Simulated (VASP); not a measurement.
# Al in VASP: single point with PBE

Aim: the single point of Al with PBE.

Everything below comes from runs of VASP 6.6.1. Logs are shortened: lines on timing, memory, paths and dates and some standing lists are left out, and cuts for length are marked.

### Step 1. The cell of the first run

The cell holds a sublattice, 3 atoms: a = 5.184 Å, b = 5.184 Å, c = 5.184 Å, α = 55.40°, β = 55.40°, γ = 55.40°.

### Step 2. Single point, PBE

INCAR reads:

```
PREC = Accurate
ENCUT = 400
EDIFF = 1E-6
ISMEAR = 0
SIGMA = 0.1
LREAL = F
LASPH = T
NELM = 120
ALGO = Normal
ISIF = 2
LWAVE = F
LCHARG = T
GGA = PE
LELF = T
LVHAR = T
NBANDS = 12
GGA_COMPAT = F
```

KPOINTS reads:

```
regular mesh
0
Gamma
  6 6 6
```

POSCAR reads:

```
Al
1.0
    2.4094911041      1.3911203376      4.3738507004
   -2.4094911041      1.3911203376      4.3738507004
    0.0000000000     -2.7822406751      4.3738507004
Al
3
Direct
    0.1491847700      0.1491847700      0.1491847700
    0.6504957300      0.6504957300      0.6504957300
    0.8526734700      0.8526734700      0.8526734700
```

Potentials or basis: VASP PAW PBE potentials, release 64 (Al).

Started as:

```
cat potpaw_PBE.64/Al/POTCAR > POTCAR
mpirun -np 1 vasp_std > vasp.out
```

OUTCAR:

```text
PREC = Accurate
   ENCUT = 400
   EDIFF = 1E-6
   ISMEAR = 0
   LREAL = F
   LASPH = T
   NELM = 120
   ISIF = 2
   GGA = PE

 ion  position               nearest neighbor table
   1  0.149  0.149  0.149-   3 2.82   3 2.82   3 2.82
   2  0.650  0.650  0.650-   3 2.65   3 3.27   3 3.27   3 3.27
   3  0.853  0.853  0.853-   2 2.65   1 2.82   1 2.82   1 2.82   2 3.27   2 3.27   2 3.27

  LATTYP: Found a trigonal (rhomboedric) cell.
 ALAT       =     5.1837663068
 COS(alpha) =     0.5678944734

  Lattice vectors:

 A1 = (   2.4094911041,   1.3911203376,   4.3738507004)
 A2 = (  -2.4094911041,   1.3911203376,   4.3738507004)
 A3 = (   0.0000000000,  -2.7822406751,   4.3738507004)

Analysis of symmetry for initial positions (statically):
=====================================================================
 Subroutine PRICEL returns:
 Original cell was already a primitive cell.

 Routine SETGRP: Setting up the symmetry group for a
 trigonal (rhombohedral) supercell.

 Subroutine GETGRP returns: Found  6 space group operations
 (whereof  6 operations were pure point group operations)
 out of a pool of 12 trial point group operations.

The static configuration has the point symmetry C_3v.

Analysis of symmetry for dynamics (positions and initial velocities):
=====================================================================
 Subroutine PRICEL returns:
 Original cell was already a primitive cell.

 Routine SETGRP: Setting up the symmetry group for a
 trigonal (rhombohedral) supercell.

 Subroutine GETGRP returns: Found  6 space group operations
 (whereof  6 operations were pure point group operations)
 out of a pool of 12 trial point group operations.

The dynamic configuration has the point symmetry C_3v.

 Subroutine INISYM returns: Found  6 space group operations
 (whereof  6 operations are pure point group operations),
 and found     1 'primitive' translations

----------------------------------------------------------------------------------------

                                     Primitive cell

  volume of cell :      87.9641

  direct lattice vectors                    reciprocal lattice vectors
     2.409491104  1.391120338  4.373850700     0.207512698  0.119807512  0.076210496
    -2.409491104  1.391120338  4.373850700    -0.207512698  0.119807512  0.076210496
     0.000000000 -2.782240675  4.373850700     0.000000000 -0.239615024  0.076210496

  length of vectors
     5.183766307  5.183766307  5.183766307     0.251442637  0.251442637  0.251442637

  position of ions in fractional coordinates (direct lattice)
     0.149184770  0.149184770  0.149184770
     0.650495730  0.650495730  0.650495730
     0.852673470  0.852673470  0.852673470

  ion indices of the primitive-cell ions
   primitive index   ion index
                 1           1
                 2           2
                 3           3

----------------------------------------------------------------------------------------

 KPOINTS: regular mesh

Automatic generation of k-mesh.
 Grid dimensions read from file:
 generate k-points for:    6    6    6

 Generating k-lattice:

  Cartesian coordinates                     Fractional coordinates (reciprocal lattice)
     0.034585450  0.019967919  0.012701749     0.166666667 -0.000000000  0.000000000
    -0.034585450  0.019967919  0.012701749    -0.000000000  0.166666667  0.000000000
     0.000000000 -0.039935837  0.012701749    -0.000000000 -0.000000000  0.166666667

  Length of vectors
     0.041907106  0.041907106  0.041907106

  Shift w.r.t. Gamma in fractional coordinates (k-lattice)
     0.000000000  0.000000000  0.000000000

 Subroutine IBZKPT returns following result:
 ===========================================

 Found     32 irreducible k-points:

 Following reciprocal coordinates:
            Coordinates               Weight
  0.000000  0.000000  0.000000      1.000000
  0.166667 -0.000000 -0.000000      6.000000
  0.333333 -0.000000 -0.000000      6.000000
  0.500000 -0.000000 -0.000000      3.000000
  0.166667  0.166667 -0.000000      6.000000
  0.333333  0.166667 -0.000000     12.000000
[... 16 lines left out ...]
  0.500000  0.500000  0.166667      6.000000
 -0.333333  0.500000  0.166667     12.000000
 [... further k-points ...]
   k-points           NKPTS =     32   k-points in BZ     NKDIM =     32   number of bands    NBANDS=     12
   number of dos      NEDOS =    301   number of ions     NIONS =      3
   total plane-waves  NPLWV =  46656
   dimension x,y,z NGX =    36 NGY =   36 NGZ =   36
   dimension x,y,z NGXF=    72 NGYF=   72 NGZF=   72
   ions per type =               3
   NGX,Y,Z   is equivalent  to a cutoff of  11.55, 11.55, 11.55 a.u.
   NGXF,Y,Z  is equivalent  to a cutoff of  23.09, 23.09, 23.09 a.u.
 SYSTEM =  unknown system
   PREC   = accura    normal or accurate (medium, high low for compatibility)
   ISTART =      0    job   : 0-new  1-cont  2-samecut
   ICHARG =      2    charge: 1-file 2-atom 10-const
   ISPIN  =      1    spin polarized calculation?
   LNONCOLLINEAR =      F non collinear calculations
   LSORBIT =      F    spin-orbit coupling
   LASPH  =      T    aspherical Exc in radial PAW
   ENCUT  =  400.0 eV  29.40 Ry    5.42 a.u.   8.45  8.45  8.45*2*pi/ulx,y,z
   NELM   =    120;   NELMIN=  2; NELMDL= -5     # of ELM steps
   EDIFF  = 0.1E-05   stopping-criterion for ELM
   LREAL  =      F    real-space projection
[... 7 lines left out ...]
   TEBEG  =    0.0;   TEEND  =   0.0 temperature during run
   PSTRESS=    0.0 pullay stress
   NELECT =       9.0000    total number of electrons
   NUPDOWN=      -1.0000    fix difference up-down
   EMIN   =  10.00;   EMAX   =-10.00  energy-range for DOS
   EFERMI =   0.00;   METHOD = LEGACY
   ISMEAR =     0;   SIGMA  =   0.10  broadening in eV -4-tet -1-fermi 0-gaus
   EFERMI_NEDOS =   21; number of points for ismear=-14 and -15
   IALGO  =     38    algorithm
   IMIX   =      4    mixing-type and parameters
     AMIX     =   0.40;   BMIX     =  1.00
     AMIX_MAG =   1.60;   BMIX_MAG =  1.00
  volume/ion in A,a.u.               =      29.32       197.87
  Fermi-wavevector in a.u.,A,eV,Ry     =   0.765692  1.446947  7.976875  0.586284
  Thomas-Fermi vector in A             =   1.865868
   LORBIT       =      0    0 simple, 1 ext, 2 COOP (PROOUT), +10 PAW based schemes
   GGA     = PE    functional components
   LHFCALC =     F    Hartree Fock is set to
   AEXX    =    0.0000 exact exchange contribution
   IVDW    =     0    specifies the selected vdW correction
   LEPSILON=     F    determine dielectric tensor
   LRPA    =     F    only Hartree local field effects (RPA)
 non-spin polarized calculation
 Gauss-broadening in eV      SIGMA  =   0.10
  energy-cutoff  :      400.00
  volume of cell :       87.96
 maximum number of plane-waves:      1610
 NGX is ok and might be reduce to    36
   NGX = 17   NGY = 17   NGZ = 17

 number of electron       9.0000000 magnetization

 Free energy of the ion-electron system (eV)
  ---------------------------------------------------
  ext. energy  EPLUGINS =         0.00000000
  ---------------------------------------------------
  free energy    TOTEN  =        -9.32849822 eV

  energy without entropy =       -9.31198960  energy(sigma->0) =       -9.32024391

 E-fermi :   2.8208     XC(G=0):  -8.0263

 val. band max:        2.8205660125   @ k =  -0.1667   0.3333   0.1667
 cond. band min:       2.8878756376   @ k =   0.3333   0.3333   0.3333
 fundamental gap:      0.0673096251
 Fermi energy:         2.8208263066

 k-point     1 :       0.0000    0.0000    0.0000
  band No.  band energies     occupation
      1      -5.0114      2.00000
      2       1.8817      2.00000
      3       2.1124      2.00000
      4       3.1240      0.00002
      5       3.1240      0.00002
      6       4.0742      0.00000
      7       4.5213      0.00000
      8       4.5213      0.00000
      9       5.4545      0.00000
     10       6.9833      0.00000
     11       6.9833      0.00000
     12       7.4755      0.00000

 k-point     2 :       0.1667   -0.0000   -0.0000
  band No.  band energies     occupation
      1      -4.7728      2.00000
      2       0.7694      2.00000
      3       1.9900      2.00000
      4       2.6288      1.99340
      5       2.8057      1.16933
      6       4.1340      0.00000
      7       4.6900      0.00000
      8       5.0042      0.00000
      9       6.1356      0.00000
     10       6.6979      0.00000
     11       6.7716      0.00000
     12       7.6618      0.00000

 k-point     3 :       0.3333   -0.0000   -0.0000
  band No.  band energies     occupation
      1      -4.0796      2.00000
      2      -1.0528      2.00000
      3       1.6912      2.00000
      4       2.3734      2.00000
      5       2.4402      2.00000
      6       4.0893      0.00000
      7       4.3238      0.00000
      8       4.8965      0.00000
      9       6.5188      0.00000
     10       7.8025      0.00000
     11       7.8510      0.00000
     12       9.8238      0.00000
[... 286 lines left out ...]
 k-point    23 :       0.5000    0.5000    0.1667
  band No.  band energies     occupation
      1      -3.2354      2.00000
      2      -1.4721      2.00000
      3      -0.5121      2.00000
      4       1.4960      2.00000
      5       1.9933      2.00000
      6       4.0948      0.00000
      7       6.7884      0.00000
      8       6.7949      0.00000
      9       8.4053      0.00000
     10       8.8306      0.00000
     11       8.8849      0.00000
     12       9.8954      0.00000

 k-point    24 :      -0.3333    0.5000    0.1667
  band No.  band energies     occupation
      1      -2.6354      2.00000
      2      -1.7238      2.00000
      3      -1.0136      2.00000
      4       0.6659      2.00000
      5       2.7157      1.86306
      6       4.6475      0.00000
      7       5.2931      0.00000
      8       7.2764      0.00000
      9       7.8288      0.00000
     10       8.7059      0.00000
     11       9.5990      0.00000
     12      10.3378      0.00000

 [... further k-points ...]

------------------------ aborting loop because EDIFF is reached ----------------------------------------

  FORCE on cell =-STRESS in cart. coord.  units (eV):
  Direction    XX          YY          ZZ          XY          YZ          ZX
  --------------------------------------------------------------------------------------
  -------------------------------------------------------------------------------------
  Total       -4.6550422     -4.6550422     -3.4706465      0.0000000     -0.0000000      0.0000000
  in kB      -84.7869431    -84.7869431    -63.2143576      0.0000000     -0.0000000      0.0000000
  external PRESSURE =     -77.5960812 kB  Pullay stress =       0.0000000 kB

 VOLUME and BASIS-vectors are now :
 -----------------------------------------------------------------------------
  energy-cutoff  :      400.00
  volume of cell :       87.96
      direct lattice vectors                 reciprocal lattice vectors
     2.409491104  1.391120338  4.373850700     0.207512698  0.119807512  0.076210496
    -2.409491104  1.391120338  4.373850700    -0.207512698  0.119807512  0.076210496
     0.000000000 -2.782240675  4.373850700     0.000000000 -0.239615024  0.076210496

 POSITION                                       TOTAL-FORCE (eV/Angst)
 -----------------------------------------------------------------------------------
      0.00000      0.00000      1.95754         0.000000      0.000000      0.038095
      0.00000      0.00000      8.53551         0.000000     -0.000000     -0.688473
      0.00000      0.00000     11.18840         0.000000      0.000000      0.650378
 -----------------------------------------------------------------------------------
    total drift:                               -0.000000     -0.000000      0.000003

  FREE ENERGIE OF THE ION-ELECTRON SYSTEM (eV)
  ---------------------------------------------------
  free  energy   TOTEN  =        -9.3284982216 eV

  energy  without entropy=       -9.3119895970  energy(sigma->0) =       -9.32024391
```

It took 74 s on 1 thread of AMD EPYC 7R13, shared host; peak memory 0.16 GiB.

What came out:

```
Free energy   : -9.3285 eV
Pressure      : -7.8 GPa
Largest force : 0.688 eV/Å
```

Forces in eV/Å, atoms in the order of the input:
```
Al   0.000  0.000  0.038
Al   0.000  0.000 -0.688
Al   0.000  0.000  0.650
```

Stress tensor (GPa, compression positive):
```
-8.48  0.00  0.00
 0.00 -8.48  0.00
 0.00  0.00 -6.32
```

Levels at points of the mesh, in eV from the Fermi level:
```
           k point  band 2  band 3  band 4  band 5  band 6  band 7  band 8  band 9
(0.00, 0.00, 0.00)   -0.94   -0.71    0.30    0.30    1.25    1.70    1.70    2.63
(0.50, 0.00, 0.00)   -5.07   -1.17   -0.62   -0.51    1.05    1.27    2.01    4.82
(0.50, 0.50, 0.00)   -4.59   -3.16   -1.58   -1.54    0.56    4.55    4.79    6.04
(0.50, 0.50, 0.50)   -5.25   -0.13   -0.13   -0.04    1.44    1.44    2.69    5.13
```
